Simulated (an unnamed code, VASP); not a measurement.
## GaSb2 in VASP and in the unnamed code

Contents of INCAR:

```
SYSTEM = GaSb2
ALGO = Normal ; EDIFF = 1E-6
ENCUT = 520 ; GGA = PE
ISIF = 2 ; ISMEAR = 0
LASPH = .True. ; LCHARG = .True.
LELF = .True. ; LREAL = .False.
LVHAR = .True. ; LWAVE = .False.
NBANDS = 32 ; NELM = 100
PREC = Accurate ; SIGMA = 0.1
```

File KPOINTS:

```
k-points
0
Gamma
  6 6 1
  0 0 0
```

POSCAR

```
GaSb2
1.0
    3.2810659900      0.0000000000      0.0000000000
   -1.6405329900      2.8414865000      0.0000000000
    0.0000000000      0.0000000000     22.5216969200
Ga Sb
2 4
Direct
    0.0000000000      0.0000000000      0.0000000000
    0.0000000000      0.0000000000      0.5000000000
    0.3333333300      0.6666666700      0.9363430100
    0.3333333300      0.6666666700      0.5636569900
    0.6666666700      0.3333333300      0.0636569900
    0.6666666700      0.3333333300      0.4363430100
```

Input for the unnamed code:

```yaml
crystal:
  lattice:
    - [3.28106599, 0.0, 0.0]
    - [-1.64053299, 2.8414865, 0.0]
    - [0.0, 0.0, 22.52169692]
  atoms:
    - { symbol: Ga, position: [0.0, 0.0, 0.0] }
    - { symbol: Ga, position: [0.0, 0.0, 0.5] }
    - { symbol: Sb, position: [0.33333333, 0.66666667, 0.93634301] }
    - { symbol: Sb, position: [0.33333333, 0.66666667, 0.56365699] }
    - { symbol: Sb, position: [0.66666667, 0.33333333, 0.06365699] }
    - { symbol: Sb, position: [0.66666667, 0.33333333, 0.43634301] }
basis:
  ecutwfc: 420
kpoints:
  mp_grid: { grid: [6, 6, 1] }
hamiltonian:
  xc: pbe
scf:
  occupations: { method: gaussian, width: 0.1 }
  lower_state_search: "off"
output:
  forces: true
  stress: true
  eigenvalues: true
```

Change from the starting cell: species swapped into the VS2 type (P6_3/mmc, No. 194).

Alike in both runs: task single point; functional PBE; k mesh 6 × 6 × 1; occupations gaussian, width 0.1 eV; no spin polarisation.

|  | VASP | unnamed code |
| --- | --- | --- |
| version | VASP 6.6.1 | unnamed code |
| potentials or method | VASP PAW PBE potentials, release 64 (Ga_d, Sb) | scalar-relativistic, plane waves, PAW |
| plane-wave cutoff (eV) | 520 | 420 |
| valence electrons in the cell | 46 | 86 |

The unnamed code gave:

- gap on the k mesh at the Fermi level (eV): none
- rms of the force components (eV/Å): 3.782

Q: What did VASP give for the same quantities?

A: gap on the k mesh at the Fermi level (eV): none; rms of the force components (eV/Å): 3.834.

Atom by atom the forces differ by 0.053 eV/Å (rms over components). A gap of «none» marks a metal or a gap that the smearing closes. With one functional, cell and mesh, what is left measures potentials, basis and numerics. VASP's potentials hold 46 valence electrons a cell and the unnamed code's 86, so a difference there can come from the potentials and not from the codes.

The k mesh is coarse, so the values compare programs but aren't converged. Spin-orbit coupling is off throughout.

Cost of the runs:

|  | VASP | unnamed code |
| --- | --- | --- |
| wall time | not given | 2.3 s |
| run on | 1 core | 1 thread |
| processor | AMD EPYC 9R45 (Zen 5) | AMD EPYC 9R45 (Zen 5) |
| launch command | `mpirun -np 1 vasp_std > vasp.out` | `dft run input.yaml --threads 1 --pin off --max-ram 2560MiB --backend cpu --events-out ev --progress --plain --runs-dir out` |

Each run was timed once on a host shared with other jobs, which can slow it. A time includes anything else that the run computed. The unnamed code was a development build.
